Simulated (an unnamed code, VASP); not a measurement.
**Mg3S2O: VASP beside the unnamed code**

The input INCAR:

```
  PREC = Accurate
  ENCUT = 520
  EDIFF = 1E-7
  ISMEAR = 0
  SIGMA = 0.1
  LREAL = False
  LASPH = True
  NELM = 150
  ALGO = Normal
  ISIF = 2
  LWAVE = False
  LCHARG = False
  ISPIN = 2
  MAGMOM = 0 0 0 0 0 1
  LORBIT = 11
  GGA = PE
  NBANDS = 25
```

Contents of KPOINTS:

```
Automatic mesh
0
Gamma
  6 6 4
```

Contents of POSCAR:

```
Mg3S2O
1.0
    4.5341261500      0.0000000000      0.0000000000
   -2.2670630700      3.9266684300      0.0000000000
    0.0000000000      0.0000000000      7.4067125700
Mg S O
3 2 1
Direct
    0.0000000000      0.0000000000      0.0000000000
    0.3333333300      0.6666666700      0.0000000000
    0.6666666700      0.3333333300      0.0000000000
    0.3333333300      0.6666666700      0.5000000000
    0.6666666700      0.3333333300      0.5000000000
    0.0000000000      0.0000000000      0.5000000000
```

Input for the unnamed code:

```yaml
crystal:
  lattice:
    - [4.53412615, 0.0, 0.0]
    - [-2.26706307, 3.92666843, 0.0]
    - [0.0, 0.0, 7.40671257]
  atoms:
    - { symbol: Mg, position: [0.0, 0.0, 0.0] }
    - { symbol: Mg, position: [0.33333333, 0.66666667, 0.0] }
    - { symbol: Mg, position: [0.66666667, 0.33333333, 0.0] }
    - { symbol: S, position: [0.33333333, 0.66666667, 0.5] }
    - { symbol: S, position: [0.66666667, 0.33333333, 0.5] }
    - { symbol: O, position: [0.0, 0.0, 0.5], spin: 1.0 }
basis:
  ecutwfc: 420
kpoints:
  mp_grid: { grid: [6, 6, 4] }
hamiltonian:
  xc: pbe
scf:
  occupations: { method: gaussian, width: 0.1 }
  lower_state_search: "off"
output:
  forces: true
  stress: true
  eigenvalues: true
  populations: true
magnetization:
  spin_polarized: true
```

Alike in both runs: task single point; functional PBE; k mesh 6 × 6 × 4; occupations gaussian, width 0.1 eV; collinear spin.

```csv
,VASP,unnamed code
version,VASP 6.6.1,unnamed code
potentials or method,"VASP PAW PBE potentials, release 64 (Mg, S, O)","scalar-relativistic, plane waves, PAW"
plane-wave cutoff (eV),520,420
valence electrons in the cell,24,48
```

```tsv
	VASP	unnamed code	unnamed code less VASP
gap on the k mesh at the Fermi level (eV)	none	none	-
pressure (GPa)	3.7	3.7	-0.06
traceless stress, the component that is largest in VASP (GPa)	-13.16	-12.97	+0.184
net moment per atom (μB)	0.00	0.03	+0.025
size of the moment on the site where the two differ most (μB)	0.01	0.23	+0.221
```

Site moments also hang on the region over which each program counts them. A gap of «none» marks a metal or a gap that the smearing closes. The functional is the same, so the differences come from potentials, cutoffs and numerics. VASP's potentials hold 24 valence electrons a cell and the unnamed code's 48, so a difference there can come from the potentials and not from the codes.

Run times:

|  | VASP | unnamed code |
| --- | --- | --- |
| wall time | not given | 47 s |
| run on | 1 core | 1 thread |
| processor | Intel Xeon Platinum 8175M (Skylake/Cascade Lake) | Intel Xeon at 2.5 GHz (Skylake/Cascade Lake) |
| launch command | `mpirun -np 1 vasp_std > vasp.out` | `dft run input.yaml --threads 1 --pin off --max-ram 2560MiB --backend cpu --events-out ev --progress --plain --runs-dir out` |

Each run was timed once on a shared host, so it is rough. A time includes anything else that the run computed. The unnamed code was a development build.
